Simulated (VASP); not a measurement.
Wanted: the native input for a VASP 6.6.1 run.

```
Task                   : single point
Functional             : PBEsol
Potentials or basis    : VASP PAW PBE potentials, release 64 (Li_sv, Ta_pv, O)
Cutoff                 : 520 eV
k mesh                 : 10 × 10 × 10
Occupations            : gaussian, width 0.05 eV
Spin                   : no spin polarisation
Dipole correction      : no
Further INCAR settings : ALGO = Normal; EDIFF = 1e-06; NBANDS = 32
```

The structure of Li3TaO4 lies in POSCAR:

```
Li3TaO4
1.0
   -2.0422644308      2.0422644308      4.2529592940
    2.0422644308     -2.0422644308      4.2529592940
    2.0422644308      2.0422644308     -4.2529592940
Li Ta O
3 1 4
Direct
    0.4669948294      0.4669948294      0.0000000000
    0.2487015339      0.7487014284      0.4999998945
    0.7487014284      0.2487015339      0.4999998945
    0.0032128217      0.0032128217      0.0000000000
    0.0026255836      0.5026254781      0.4999998945
    0.7799426871      0.7799426871      0.0000000000
    0.5026254781      0.0026255836      0.4999998945
    0.2310501776      0.2310501776      0.0000000000
```

These files were run (other wordings do the same):

INCAR

```
PREC = Accurate
ENCUT = 520
EDIFF = 1E-6
ISMEAR = 0
SIGMA = 0.05
LREAL = False
LASPH = True
NELM = 100
ALGO = Normal
ISIF = 2
LWAVE = False
LCHARG = False
GGA = PS
NBANDS = 32
```

KPOINTS

```
Automatic mesh
0
Gamma
  10 10 10
```

Potentials or basis: VASP PAW PBE potentials, release 64 (Li_sv, Ta_pv, O).

Launch:

```sh
$ cat potpaw_PBE.64/Li_sv/POTCAR potpaw_PBE.64/Ta_pv/POTCAR potpaw_PBE.64/O/POTCAR > POTCAR
$ mpirun -np 1 vasp_std > vasp.out
```

Results of the run:

```json
{
  "Largest force": "0.164 eV/Å",
  "Band gap on the k mesh": "1.61 eV (least direct gap 1.67 eV)"
}
```

Caveat: the PAW data sets were made with another functional, which shifts forces and pressure a little; spin-orbit coupling is left out, which moves the levels of the heavy elements.

It took 3.6 min on 1 thread of Intel(R) Xeon(R) Platinum 8375C CPU @ 2.90GHz (Ice Lake) (shared host), peak memory 0.36 GiB.
